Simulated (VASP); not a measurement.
# Ti2Mn (Fd-3m) in VASP: single point with PBE

Aim: the single point of Ti2Mn with PBE.

Everything below comes from runs of VASP 6.6.1. Logs are shortened: lines on timing, memory, paths and dates and some standing lists are left out, and cuts for length are marked.

## Step 1: The cell of the first run

The structure is cubic, space group Fd-3m (No. 227). Conventional cell: a = 6.977 Å, b = 6.977 Å, c = 6.977 Å, α = 90.00°, β = 90.00°, γ = 90.00°. Ti (site symmetry -3m) has 6 Ti at 2.47 Å and 6 Mn at 2.89 Å within 3.3 Å. Within 3.8 Å of Mn (site symmetry -43m) lie 12 Ti at 2.89 Å and 4 Mn at 3.02 Å.

## Step 2: Single point, PBE, collinear spin, ferromagnetic start

Input file INCAR:

```
SYSTEM = Ti2Mn
ALGO = Normal
EDIFF = 1E-6
ENCUT = 500
GGA = PE
GGA_COMPAT = .FALSE.
ISIF = 2
ISMEAR = 0
ISPIN = 2
LASPH = .TRUE.
LCHARG = .FALSE.
LMAXMIX = 4
LORBIT = 11
LREAL = .FALSE.
LWAVE = .FALSE.
MAGMOM = 0 0 0 0 4 4
NBANDS = 50
NELM = 200
PREC = Accurate
SIGMA = 0.1
```

Input file KPOINTS:

```
k-points
0
G
  4 4 4
  0 0 0
```

Input file POSCAR:

```
Ti2Mn
1.0
    0.0000000000      3.4884590418      3.4884590418
    3.4884590418      0.0000000000      3.4884590418
    3.4884590418      3.4884590418      0.0000000000
Ti Mn
4 2
Direct
    0.6250000000      0.6250000000      0.6250000000
    0.1250000000      0.6250000000      0.6250000000
    0.6250000000      0.6250000000      0.1250000000
    0.6250000000      0.1250000000      0.6250000000
    0.0000000000      0.0000000000      0.0000000000
    0.2500000000      0.2500000000      0.2500000000
```

Potentials or basis: VASP PAW PBE potentials, release 64 (Ti_sv, Mn_pv).

On the command line:

```console
> cat potpaw_PBE.64/Ti_sv/POTCAR potpaw_PBE.64/Mn_pv/POTCAR > POTCAR
> mpirun -np 1 vasp_std > vasp.out
```

OUTCAR:

```text
SYSTEM = Ti2Mn
   EDIFF = 1E-6
   ENCUT = 500
   GGA = PE
   ISIF = 2
   ISMEAR = 0
   ISPIN = 2
   LASPH = .TRUE.
   LORBIT = 11
   LREAL = .FALSE.
   NELM = 200
   PREC = Accurate

 ion  position               nearest neighbor table
   1  0.625  0.625  0.625-   2 2.47   3 2.47   4 2.47   3 2.47   4 2.47   2 2.47   6 2.89   5 2.89
                             6 2.89   5 2.89   6 2.89   5 2.89
   2  0.125  0.625  0.625-   1 2.47   3 2.47   4 2.47   1 2.47   3 2.47   4 2.47   5 2.89   6 2.89
                             5 2.89   5 2.89   6 2.89   6 2.89
   3  0.625  0.625  0.125-   1 2.47   1 2.47   2 2.47   4 2.47   4 2.47   2 2.47   6 2.89   5 2.89
                             6 2.89   5 2.89   6 2.89   5 2.89
   4  0.625  0.125  0.625-   1 2.47   3 2.47   1 2.47   2 2.47   3 2.47   2 2.47   5 2.89   6 2.89
                             5 2.89   6 2.89   6 2.89   5 2.89
   5  0.000  0.000  0.000-   1 2.89   3 2.89   4 2.89   1 2.89   2 2.89   3 2.89   1 2.89   2 2.89
                             4 2.89   2 2.89   3 2.89   4 2.89   6 3.02   6 3.02   6 3.02   6 3.02
   6  0.250  0.250  0.250-   2 2.89   3 2.89   4 2.89   1 2.89   2 2.89   4 2.89   1 2.89   2 2.89
                             3 2.89   1 2.89   3 2.89   4 2.89   5 3.02   5 3.02   5 3.02   5 3.02

  LATTYP: Found a face centered cubic cell.
 ALAT       =     6.9769180836

  Lattice vectors:

 A1 = (   0.0000000000,   3.4884590418,   3.4884590418)
 A2 = (   3.4884590418,   0.0000000000,   3.4884590418)
 A3 = (   3.4884590418,   3.4884590418,   0.0000000000)

Analysis of symmetry for initial positions (statically):
=====================================================================
 Subroutine PRICEL returns:
 Original cell was already a primitive cell.

 Routine SETGRP: Setting up the symmetry group for a
 face centered cubic supercell.

 Subroutine GETGRP returns: Found 48 space group operations
 (whereof 24 operations were pure point group operations)
 out of a pool of 48 trial point group operations.

The static configuration has the point symmetry T_d .
 The point group associated with its full space group is O_h .

Analysis of symmetry for dynamics (positions and initial velocities):
=====================================================================
 Subroutine PRICEL returns:
 Original cell was already a primitive cell.

 Routine SETGRP: Setting up the symmetry group for a
 face centered cubic supercell.

 Subroutine GETGRP returns: Found 48 space group operations
 (whereof 24 operations were pure point group operations)
 out of a pool of 48 trial point group operations.

The dynamic configuration has the point symmetry T_d .
 The point group associated with its full space group is O_h .

Analysis of structural, dynamic, and magnetic symmetry:
=====================================================================
 Subroutine PRICEL returns:
 Original cell was already a primitive cell.

 Routine SETGRP: Setting up the symmetry group for a
 face centered cubic supercell.

 Subroutine GETGRP returns: Found 48 space group operations
 (whereof 24 operations were pure point group operations)
 out of a pool of 48 trial point group operations.

The overall configuration has the point symmetry T_d .
 The point group associated with its full space group is O_h .

 Subroutine INISYM returns: Found 48 space group operations
 (whereof 24 operations are pure point group operations),
 and found     1 'primitive' translations

----------------------------------------------------------------------------------------

                                     Primitive cell

  volume of cell :      84.9045

  direct lattice vectors                    reciprocal lattice vectors
     0.000000000  3.488459042  3.488459042    -0.143329761  0.143329761  0.143329761
     3.488459042  0.000000000  3.488459042     0.143329761 -0.143329761  0.143329761
     3.488459042  3.488459042  0.000000000     0.143329761  0.143329761 -0.143329761

  length of vectors
     4.933426089  4.933426089  4.933426089     0.248254428  0.248254428  0.248254428

  position of ions in fractional coordinates (direct lattice)
     0.625000000  0.625000000  0.625000000
     0.125000000  0.625000000  0.625000000
     0.625000000  0.625000000  0.125000000
[... 48 lines left out ...]
 -0.250000  0.500000  0.250000      6.000000
   k-points           NKPTS =      8   k-points in BZ     NKDIM =      8   number of bands    NBANDS=     50
   number of dos      NEDOS =    301   number of ions     NIONS =      6
   total plane-waves  NPLWV =  46656
   dimension x,y,z NGX =    36 NGY =   36 NGZ =   36
   dimension x,y,z NGXF=    72 NGYF=   72 NGZF=   72
   ions per type =               4   2
   NGX,Y,Z   is equivalent  to a cutoff of  12.13, 12.13, 12.13 a.u.
   NGXF,Y,Z  is equivalent  to a cutoff of  24.26, 24.26, 24.26 a.u.
 SYSTEM =  Ti2Mn
   PREC   = accura    normal or accurate (medium, high low for compatibility)
   ISTART =      0    job   : 0-new  1-cont  2-samecut
   ICHARG =      2    charge: 1-file 2-atom 10-const
   ISPIN  =      2    spin polarized calculation?
   LNONCOLLINEAR =      F non collinear calculations
   LSORBIT =      F    spin-orbit coupling
   LASPH  =      T    aspherical Exc in radial PAW
   ENCUT  =  500.0 eV  36.75 Ry    6.06 a.u.   8.99  8.99  8.99*2*pi/ulx,y,z
   NELM   =    200;   NELMIN=  2; NELMDL= -5     # of ELM steps
   EDIFF  = 0.1E-05   stopping-criterion for ELM
   LREAL  =      F    real-space projection
   EDIFFG = 0.1E-04   stopping-criterion for IOM
   NSW    =      0    number of steps for IOM
   IBRION =     -1    ionic relax: 0-MD 1-quasi-New 2-CG
   NFREE  =      0    steps in history (QN), initial steepest desc. (CG)
   ISIF   =      2    stress and relaxation
   ISYM   =      2    0-nonsym 1-usesym 2-fastsym
   POTIM  = 0.5000    time-step for ionic-motion
   TEBEG  =    0.0;   TEEND  =   0.0 temperature during run
   PSTRESS=    0.0 pullay stress
   NELECT =      74.0000    total number of electrons
   NUPDOWN=      -1.0000    fix difference up-down
   EMIN   =  10.00;   EMAX   =-10.00  energy-range for DOS
   EFERMI =   0.00;   METHOD = LEGACY
   ISMEAR =     0;   SIGMA  =   0.10  broadening in eV -4-tet -1-fermi 0-gaus
   EFERMI_NEDOS =   21; number of points for ismear=-14 and -15
   IALGO  =     38    algorithm
   IMIX   =      4    mixing-type and parameters
     AMIX     =   0.40;   BMIX     =  1.00
     AMIX_MAG =   1.60;   BMIX_MAG =  1.00
  volume/ion in A,a.u.               =      14.15        95.49
  Fermi-wavevector in a.u.,A,eV,Ry     =   1.563778  2.955112 33.271711  2.445402
  Thomas-Fermi vector in A             =   2.666499
   LORBIT       =     11    0 simple, 1 ext, 2 COOP (PROOUT), +10 PAW based schemes
   GGA     = PE    functional components
   LHFCALC =     F    Hartree Fock is set to
   AEXX    =    0.0000 exact exchange contribution
   IVDW    =     0    specifies the selected vdW correction
   LEPSILON=     F    determine dielectric tensor
   LRPA    =     F    only Hartree local field effects (RPA)
 spin polarized calculation
 Gauss-broadening in eV      SIGMA  =   0.10
  energy-cutoff  :      500.00
  volume of cell :       84.90
 maximum number of plane-waves:      2180
   NGX = 17   NGY = 17   NGZ = 17

 number of electron      74.0000000 magnetization      -0.0077671

 number of electron      74.0000000 magnetization       1.0418517

 Free energy of the ion-electron system (eV)
  ---------------------------------------------------
  ext. energy  EPLUGINS =         0.00000000
  ---------------------------------------------------
  free energy    TOTEN  =       -46.23148556 eV

  energy without entropy =      -46.18519012  energy(sigma->0) =      -46.20833784

 E-fermi :   9.1004     XC(G=0): -12.4123

 val. band max:        9.0999567779   @ k =   0.5000   0.2500   0.0000
 cond. band min:       9.1305954650   @ k =   0.5000   0.0000   0.0000
 fundamental gap:      0.0306386871
 Fermi energy:         9.1004155963

 spin component 1

 k-point     1 :       0.0000    0.0000    0.0000
  band No.  band energies     occupation
      1     -46.8760      1.00000
      2     -46.3845      1.00000
      3     -46.3845      1.00000
      4     -46.3845      1.00000
      5     -39.6015      1.00000
      6     -39.6015      1.00000
[... 405 lines left out ...]
     48      11.8763      0.00000
     49      12.0782      0.00000
 Fermi energy:         9.1004155963

 spin component 2

 k-point     1 :       0.0000    0.0000    0.0000
  band No.  band energies     occupation
      1     -47.5332      1.00000
      2     -47.0344      1.00000
      3     -47.0344      1.00000
      4     -47.0344      1.00000
      5     -37.1505      1.00000
      6     -37.1505      1.00000
[... 405 lines left out ...]
     48      11.6528      0.00000
     49      12.2449      0.00000
 [bands above 49 left out]

------------------------ aborting loop because EDIFF is reached ----------------------------------------

  FORCE on cell =-STRESS in cart. coord.  units (eV):
  Direction    XX          YY          ZZ          XY          YZ          ZX
  --------------------------------------------------------------------------------------
  -------------------------------------------------------------------------------------
  Total        7.5568265      7.5568265      7.5568265      0.0000000      0.0000000     -0.0000000
  in kB      142.5998769    142.5998769    142.5998769      0.0000000      0.0000000     -0.0000000
  external PRESSURE =     142.5998769 kB  Pullay stress =       0.0000000 kB

 VOLUME and BASIS-vectors are now :
 -----------------------------------------------------------------------------
  energy-cutoff  :      500.00
  volume of cell :       84.90
      direct lattice vectors                 reciprocal lattice vectors
     0.000000000  3.488459042  3.488459042    -0.143329761  0.143329761  0.143329761
     3.488459042  0.000000000  3.488459042     0.143329761 -0.143329761  0.143329761
     3.488459042  3.488459042  0.000000000     0.143329761  0.143329761 -0.143329761

 POSITION                                       TOTAL-FORCE (eV/Angst)
 -----------------------------------------------------------------------------------
      4.36057      4.36057      4.36057        -0.000000      0.000000     -0.000000
      4.36057      2.61634      2.61634        -0.000000      0.000000     -0.000000
      2.61634      2.61634      4.36057        -0.000000      0.000000     -0.000000
      2.61634      4.36057      2.61634        -0.000000      0.000000     -0.000000
      0.00000      0.00000      0.00000         0.000000      0.000000      0.000000
      1.74423      1.74423      1.74423        -0.000000     -0.000000     -0.000000
 -----------------------------------------------------------------------------------
    total drift:                                0.000000      0.000000      0.000000

  FREE ENERGIE OF THE ION-ELECTRON SYSTEM (eV)
  ---------------------------------------------------
  free  energy   TOTEN  =       -46.2314855553 eV

  energy  without entropy=      -46.1851901158  energy(sigma->0) =      -46.20833784

 total charge

# of ion       s       p       d       tot
------------------------------------------
    1        2.292   6.148   2.195  10.635
    2        2.292   6.148   2.195  10.635
    3        2.292   6.148   2.195  10.635
    4        2.292   6.148   2.195  10.635
    5        0.333   6.272   4.947  11.552
    6        0.333   6.272   4.947  11.552
--------------------------------------------------
tot          9.833  37.134  18.675  65.643

 magnetization (x)

# of ion       s       p       d       tot
------------------------------------------
    1       -0.029  -0.040  -0.706  -0.775
    2       -0.029  -0.040  -0.706  -0.775
    3       -0.029  -0.040  -0.706  -0.775
    4       -0.029  -0.040  -0.706  -0.775
    5        0.020   0.008   2.285   2.313
    6        0.020   0.008   2.285   2.313
--------------------------------------------------
tot         -0.076  -0.145   1.748   1.527
```

Run time: 2.3 min. Hardware: 1 thread of Intel Xeon 8481C, shared host; peak memory 0.25 GiB.

Results:

* Free energy: -46.2315 eV
* Pressure: 14.3 GPa
* Net moment: 1.04 μB per cell
* Site moments: Ti -0.78; Mn +2.31 μB
* Valence electrons inside the program's atomic spheres: Ti 10.63; Mn 11.55

Caveat: the k points lie up to 0.39 Å⁻¹ apart.
